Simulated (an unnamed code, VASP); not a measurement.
K2CaInC6N6 in VASP and in the unnamed code

Contents of INCAR:

```
ALGO     = Normal         # electronic algorithm
EDIFF    = 1E-6           # SCF threshold, eV
ENCUT    = 520            # plane-wave cutoff, eV
GGA      = PE             # functional
ISIF     = 2              # what is computed and relaxed
ISMEAR   = 0              # smearing method
LASPH    = T              # aspherical terms in the spheres
LCHARG   = F              # write CHGCAR
LREAL    = Auto         
LWAVE    = F              # write WAVECAR
NBANDS   = 62             # bands
NELM     = 100            # most SCF steps
PREC     = Accurate       # precision mode
SIGMA    = 0.1            # smearing width, eV
```

File KPOINTS:

```
k-points
0
Gamma
  4 4 4
```

POSCAR

```
K2CaInC6N6
1.0
    0.0000000000      5.3735000000      5.3735000000
    5.3735000000      0.0000000000      5.3735000000
    5.3735000000      5.3735000000      0.0000000000
K Ca In C N
2 1 1 6 6
Direct
    0.2500000000      0.2500000000      0.2500000000
    0.7500000000      0.7500000000      0.7500000000
    0.0000000000      0.0000000000      0.0000000000
    0.5000000000      0.5000000000      0.5000000000
    0.8040383400      0.1959616600      0.1959616600
    0.1959616600      0.8040383400      0.1959616600
    0.1959616600      0.1959616600      0.8040383400
    0.1959616600      0.8040383400      0.8040383400
    0.8040383400      0.1959616600      0.8040383400
    0.8040383400      0.8040383400      0.1959616600
    0.6951707500      0.3048292500      0.3048292500
    0.3048292500      0.6951707500      0.3048292500
    0.3048292500      0.3048292500      0.6951707500
    0.3048292500      0.6951707500      0.6951707500
    0.6951707500      0.3048292500      0.6951707500
    0.6951707500      0.6951707500      0.3048292500
```

Input for the unnamed code:

```yaml
crystal:
  lattice:
    - [0.0, 5.3735, 5.3735]
    - [5.3735, 0.0, 5.3735]
    - [5.3735, 5.3735, 0.0]
  atoms:
    - { symbol: K, position: [0.25, 0.25, 0.25] }
    - { symbol: K, position: [0.75, 0.75, 0.75] }
    - { symbol: Ca, position: [0.0, 0.0, 0.0] }
    - { symbol: In, position: [0.5, 0.5, 0.5] }
    - { symbol: C, position: [0.80403834, 0.19596166, 0.19596166] }
    - { symbol: C, position: [0.19596166, 0.80403834, 0.19596166] }
    - { symbol: C, position: [0.19596166, 0.19596166, 0.80403834] }
    - { symbol: C, position: [0.19596166, 0.80403834, 0.80403834] }
    - { symbol: C, position: [0.80403834, 0.19596166, 0.80403834] }
    - { symbol: C, position: [0.80403834, 0.80403834, 0.19596166] }
    - { symbol: "N", position: [0.69517075, 0.30482925, 0.30482925] }
    - { symbol: "N", position: [0.30482925, 0.69517075, 0.30482925] }
    - { symbol: "N", position: [0.30482925, 0.30482925, 0.69517075] }
    - { symbol: "N", position: [0.30482925, 0.69517075, 0.69517075] }
    - { symbol: "N", position: [0.69517075, 0.30482925, 0.69517075] }
    - { symbol: "N", position: [0.69517075, 0.69517075, 0.30482925] }
basis:
  ecutwfc: 420
kpoints:
  mp_grid: { grid: [4, 4, 4] }
hamiltonian:
  xc: pbe
scf:
  occupations: { method: gaussian, width: 0.1 }
  lower_state_search: "off"
output:
  forces: true
  stress: true
  eigenvalues: true
```

Alike in both runs: task single point; functional PBE; k mesh 4 × 4 × 4; occupations gaussian, width 0.1 eV; no spin polarisation.

|  | VASP | unnamed code |
| --- | --- | --- |
| version | VASP 6.6.1 | unnamed code |
| potentials or method | VASP PAW PBE potentials, release 64 (K_sv, Ca_sv, In_d, C, N) | scalar-relativistic, plane waves, PAW |
| plane-wave cutoff (eV) | 520 | 420 |
| valence electrons in the cell | 95 | 95 |

|  | VASP | unnamed code | unnamed code less VASP |
| --- | --- | --- | --- |
| gap on the k mesh at the Fermi level (eV) | none | none | - |
| pressure (GPa) | 15.5 | 15.0 | -0.49 |
| rms of the force components (eV/Å) | 0.880 | 1.003 | +0.1235 |

Atom by atom the forces differ by 0.184 eV/Å (rms over components). A gap of «none» marks a metal or a gap that the smearing closes.

Noted on VASP's run: the standard files for N, O and F lose accuracy on very short bonds.

Cost of the runs:

- unnamed code: 9 s of wall time on 1 thread of an AMD EPYC 7R13 (Zen 3), started by `dft run input.yaml --threads 1 --pin off --max-ram 2560MiB --backend cpu --events-out ev --progress --plain --runs-dir out`.

Each run was timed once on a host shared with other jobs, which can slow it. A run may also have computed things that aren't shown. The unnamed code was a development build.
